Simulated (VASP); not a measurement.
# Pb (Cmce) in VASP: relaxation of cell and atoms with PBEsol

Aim: the relaxation of cell and atoms of Pb with PBEsol.

All numbers are computed with VASP 6.6.1; they aren't measurements. Logs are shortened: lines on timing, memory, paths and dates and some standing lists are left out, and cuts for length are marked.

## Step 1: The cell of the first run

It takes space group Cmce (No. 64, orthorhombic). The conventional cell has a = 6.638 Å, b = 4.387 Å, c = 8.949 Å, α = 90.00°, β = 90.00°, γ = 90.00°. Within 3.3 Å of Pb (site symmetry m) lie 3 Pb at 2.47 to 3.24 Å.

## Step 2: Relaxation of cell and atoms, PBEsol

Input file INCAR:

```
PREC = Accurate
ENCUT = 600
EDIFF = 1E-6
ISMEAR = 0
SIGMA = 0.1
LREAL = False
LASPH = True
NELM = 80
ALGO = Fast
ISIF = 3
LWAVE = False
LCHARG = False
GGA = PS
IBRION = 2
NSW = 90
EDIFFG = -0.04
```

Input file KPOINTS:

```
Automatic mesh
0
Gamma
  6 6 2
```

Input file POSCAR:

```
Pb
1.0
    3.3191653959     -2.1937144140      0.0000000000
    3.3191653959      2.1937144140      0.0000000000
    0.0000000000      0.0000000000      8.9487078075
Pb
4
Direct
    0.8500000000      0.1500000000      0.1170000000
    0.6500000000      0.3500000000      0.6170000000
    0.1500000000      0.8500000000      0.8830000000
    0.3500000000      0.6500000000      0.3830000000
```

Potentials or basis: VASP PAW PBE potentials, release 64 (Pb_d).

On the command line:

```console
$ cat potpaw_PBE.64/Pb_d/POTCAR > POTCAR
$ mpirun -np 1 vasp_std > vasp.out
```

OUTCAR:

```text
PREC = Accurate
   ENCUT = 600
   EDIFF = 1E-6
   ISMEAR = 0
   LREAL = False
   LASPH = True
   NELM = 80
   ISIF = 3
   GGA = PS
   IBRION = 2
   NSW = 90
   EDIFFG = -0.04

 ion  position               nearest neighbor table
   1  0.850  0.150  0.117-   3 2.47   4 3.24   4 3.24   3 3.72   3 4.02   3 4.02   4 4.08   4 4.08

   2  0.650  0.350  0.617-   4 2.47   3 3.24   3 3.24   4 3.72   4 4.02   4 4.02   3 4.08   3 4.08

   3  0.150  0.850  0.883-   1 2.47   2 3.24   2 3.24   1 3.72   1 4.02   1 4.02   2 4.08   2 4.08

   4  0.350  0.650  0.383-   2 2.47   1 3.24   1 3.24   2 3.72   2 4.02   2 4.02   1 4.08   1 4.08

  LATTYP: Found a base centered orthorhombic cell.
 ALAT       =     4.3874288280
 B/A-ratio  =     1.5130344108
 C/A-ratio  =     2.0396246089

  Lattice vectors:

 A1 = (  -3.3191653959,  -2.1937144140,   0.0000000000)
 A2 = (   3.3191653959,  -2.1937144140,   0.0000000000)
 A3 = (   0.0000000000,   0.0000000000,   8.9487078075)

Analysis of symmetry for initial positions (statically):
=====================================================================
 Subroutine PRICEL returns:
 Original cell was already a primitive cell.

 Routine SETGRP: Setting up the symmetry group for a
 base centered orthorhombic supercell.

 Subroutine GETGRP returns: Found  8 space group operations
 (whereof  4 operations were pure point group operations)
 out of a pool of  8 trial point group operations.

The static configuration has the point symmetry C_2h.
 The point group associated with its full space group is D_2h.

Analysis of symmetry for dynamics (positions and initial velocities):
=====================================================================
 Subroutine PRICEL returns:
 Original cell was already a primitive cell.

 Routine SETGRP: Setting up the symmetry group for a
 base centered orthorhombic supercell.

 Subroutine GETGRP returns: Found  8 space group operations
 (whereof  4 operations were pure point group operations)
 out of a pool of  8 trial point group operations.

The dynamic configuration has the point symmetry C_2h.
 The point group associated with its full space group is D_2h.

 Subroutine INISYM returns: Found  8 space group operations
 (whereof  4 operations are pure point group operations),
 and found     1 'primitive' translations

----------------------------------------------------------------------------------------

                                     Primitive cell
[... 89 lines left out ...]
   ISPIN  =      1    spin polarized calculation?
   LNONCOLLINEAR =      F non collinear calculations
   LSORBIT =      F    spin-orbit coupling
   LASPH  =      T    aspherical Exc in radial PAW
   ENCUT  =  600.0 eV  44.10 Ry    6.64 a.u.   7.95  7.95 17.87*2*pi/ulx,y,z
   NELM   =     80;   NELMIN=  2; NELMDL= -5     # of ELM steps
   EDIFF  = 0.1E-05   stopping-criterion for ELM
   LREAL  =      F    real-space projection
   EDIFFG = -.4E-01   stopping-criterion for IOM
   NSW    =     90    number of steps for IOM
   IBRION =      2    ionic relax: 0-MD 1-quasi-New 2-CG
   NFREE  =      1    steps in history (QN), initial steepest desc. (CG)
   ISIF   =      3    stress and relaxation
   ISYM   =      2    0-nonsym 1-usesym 2-fastsym
   POTIM  = 0.5000    time-step for ionic-motion
   TEBEG  =    0.0;   TEEND  =   0.0 temperature during run
   PSTRESS=    0.0 pullay stress
   NELECT =      56.0000    total number of electrons
   NUPDOWN=      -1.0000    fix difference up-down
   EMIN   =  10.00;   EMAX   =-10.00  energy-range for DOS
   EFERMI =   0.00;   METHOD = LEGACY
   ISMEAR =     0;   SIGMA  =   0.10  broadening in eV -4-tet -1-fermi 0-gaus
   EFERMI_NEDOS =   21; number of points for ismear=-14 and -15
   IALGO  =     68    algorithm
   IMIX   =      4    mixing-type and parameters
     AMIX     =   0.40;   BMIX     =  1.00
     AMIX_MAG =   1.60;   BMIX_MAG =  1.00
  volume/ion in A,a.u.               =      32.58       219.85
  Fermi-wavevector in a.u.,A,eV,Ry     =   1.235391  2.334550 20.765085  1.526191
  Thomas-Fermi vector in A             =   2.370042
   LORBIT       =      0    0 simple, 1 ext, 2 COOP (PROOUT), +10 PAW based schemes
   GGA     = PS    functional components
   LHFCALC =     F    Hartree Fock is set to
   AEXX    =    0.0000 exact exchange contribution
   IVDW    =     0    specifies the selected vdW correction
   LEPSILON=     F    determine dielectric tensor
   LRPA    =     F    only Hartree local field effects (RPA)
 conjugate gradient relaxation of ions
 non-spin polarized calculation
 RMM-DIIS sequential band-by-band and
 Gauss-broadening in eV      SIGMA  =   0.10
  energy-cutoff  :      600.00
  volume of cell :      130.32
 maximum number of plane-waves:      4374
   NGX = 15   NGY = 15   NGZ = 35

--------------------------------------- Ionic step        1  -------------------------------------------

 number of electron      55.9999994 magnetization

 Free energy of the ion-electron system (eV)
  ---------------------------------------------------
  ext. energy  EPLUGINS =         0.00000000
  ---------------------------------------------------
  free energy    TOTEN  =       -12.49170651 eV

  energy without entropy =      -12.48055374  energy(sigma->0) =      -12.48613012

------------------------ aborting loop because EDIFF is reached ----------------------------------------

  FORCE on cell =-STRESS in cart. coord.  units (eV):
  Direction    XX          YY          ZZ          XY          YZ          ZX
  --------------------------------------------------------------------------------------
  -------------------------------------------------------------------------------------
  Total       -3.9633037      6.8160811     18.0521088      0.0000000      0.0000000      0.0000000
  in kB      -48.7268831     83.8003869    221.9418591      0.0000000      0.0000000      0.0000000
  external PRESSURE =      85.6717876 kB  Pullay stress =       0.0000000 kB
[... 1842 lines left out ...]
     32       6.7952      0.00000
     33       8.0017      0.00000

 [... further k-points ...]

[... ionic steps 4 to 31 ...]

--------------------------------------- Ionic step       32  -------------------------------------------

 number of electron      56.0000004 magnetization

------------------------ aborting loop because EDIFF is reached ----------------------------------------
[... 71 lines left out ...]
--------------------------------------- Ionic step       34  -------------------------------------------

 number of electron      56.0000001 magnetization

 Free energy of the ion-electron system (eV)
  ---------------------------------------------------
  ext. energy  EPLUGINS =         0.00000000
  ---------------------------------------------------
  free energy    TOTEN  =       -15.91313347 eV

  energy without entropy =      -15.90619608  energy(sigma->0) =      -15.90966477

 E-fermi :   7.2358     XC(G=0): -10.3717

 val. band max:        7.1609188106   @ k =   0.5000   0.3333   0.5000
 cond. band min:       7.3697424579   @ k =  -0.3333   0.1667   0.5000
 fundamental gap:      0.2088236473
 Fermi energy:         7.2358015539
[... 895 lines left out ...]
  FREE ENERGIE OF THE ION-ELECTRON SYSTEM (eV)
  ---------------------------------------------------
  free  energy   TOTEN  =       -15.9131334675 eV

  energy  without entropy=      -15.9061960752  energy(sigma->0) =      -15.90966477

 reached required accuracy - stopping structural energy minimisation
```

CONTCAR:

```text
Pb
   1.00000000000000
     2.5988242510973638   -2.3533221326604292    0.0000000000000000
     2.5988242510973638    2.3533221326604292   -0.0000000000000000
     0.0000000000000000    0.0000000000000000    9.8508628193775039
  Pb
     4
Direct
     0.7499077963552394    0.2500922036447603    0.1249604267514543
     0.7500922036447606    0.2499077963552399    0.6249604267514545
     0.2500922036447603    0.7499077963552394    0.8750395732485455
     0.2499077963552399    0.7500922036447606    0.3750395732485458

  0.00000000E+00  0.00000000E+00  0.00000000E+00
  0.00000000E+00  0.00000000E+00  0.00000000E+00
  0.00000000E+00  0.00000000E+00  0.00000000E+00
  0.00000000E+00  0.00000000E+00  0.00000000E+00
```

Wall time 47 min (1 thread of Intel Xeon Platinum 8559C (Emerald Rapids), shared host); peak memory 0.36 GiB.

What came out:

| Item | Value |
| --- | --- |
| Free energy | -15.9131 eV |
| Relaxed volume | 30.12 Å³/atom |
| Relaxed cell | a = 3.506 Å, b = 3.506 Å, c = 9.851 Å, α = 90.00°, β = 90.00°, γ = 84.32° |
| Space group after relaxing (to 0.1 Å) | Fmmm (No. 69) |
| Energy gained by relaxing | 855.4 meV/atom |
| Ionic steps | 34 |
| Pressure after relaxing | -0.1 GPa |
| Band gap on the k mesh | zero (bands 28 and 29 overlap by 3.32 eV) |

The path:
```csv
step,energy change (eV),largest force (eV/Å),pressure (GPa),volume (Å³)
1,0.0000,5.6229,8.57,130.32
2,-2.1282,0.0013,-5.77,163.53
3,-2.3763,0.3793,-3.97,149.30
4,-2.8829,0.2693,-1.68,133.37
5,-3.0307,0.4411,0.85,124.18
6,-3.0381,0.5209,1.85,121.54
7,-3.2165,0.4218,1.68,119.95
8,-3.2370,0.3427,2.14,118.23
9,-3.2483,0.3600,1.85,118.82
10,-3.2891,0.1540,-1.07,125.89
11,-3.2924,0.1930,-0.55,124.29
12,-3.3083,0.1490,-0.31,123.60
13,-3.3223,0.1373,0.11,122.16
14,-3.3284,0.1300,-0.08,122.47
15,-3.3412,0.1277,-0.63,123.43
16,-3.3444,0.1327,-1.53,125.35
17,-3.3466,0.1315,-1.20,124.61
18,-3.3480,0.1307,-1.19,124.52
19,-3.3520,0.1314,-1.09,124.27
20,-3.3595,0.1333,-0.86,123.75
21,-3.3734,0.1380,-0.71,122.73
22,-3.3936,0.1702,0.06,120.68
23,-3.3939,0.1881,0.38,120.14
24,-3.3941,0.1780,0.18,120.43
25,-3.3994,0.1705,0.17,120.43
26,-3.4081,0.1568,0.14,120.43
27,-3.4082,0.1410,0.15,120.39
28,-3.4113,0.1459,0.13,120.41
29,-3.4113,0.1443,0.16,120.41
30,-3.4145,0.1185,-0.07,120.81
31,-3.4174,0.0751,-0.37,121.47
32,-3.4177,0.0595,-0.50,121.74
33,-3.4199,0.0404,-0.35,121.27
34,-3.4214,0.0009,-0.07,120.49
```

Final structure:
```cif
data_structure
_symmetry_space_group_name_H-M 'P 1'
_symmetry_Int_Tables_number 1
_cell_length_a 3.5060
_cell_length_b 3.5060
_cell_length_c 9.8509
_cell_angle_alpha 90.000
_cell_angle_beta 90.000
_cell_angle_gamma 84.324
_cell_volume 120.49
loop_
_atom_site_label
_atom_site_type_symbol
_atom_site_fract_x
_atom_site_fract_y
_atom_site_fract_z
_atom_site_occupancy
Pb1 Pb 0.74991 0.25009 0.12496 1
Pb2 Pb 0.75009 0.24991 0.62496 1
Pb3 Pb 0.25009 0.74991 0.87504 1
Pb4 Pb 0.24991 0.75009 0.37504 1
```

Caveat: the PAW data sets were made with another functional, which shifts forces and pressure a little; spin-orbit coupling is left out, which moves the levels of the heavy elements.

The gap in the log of VASP goes by the Fermi energy; the results here count the filled bands.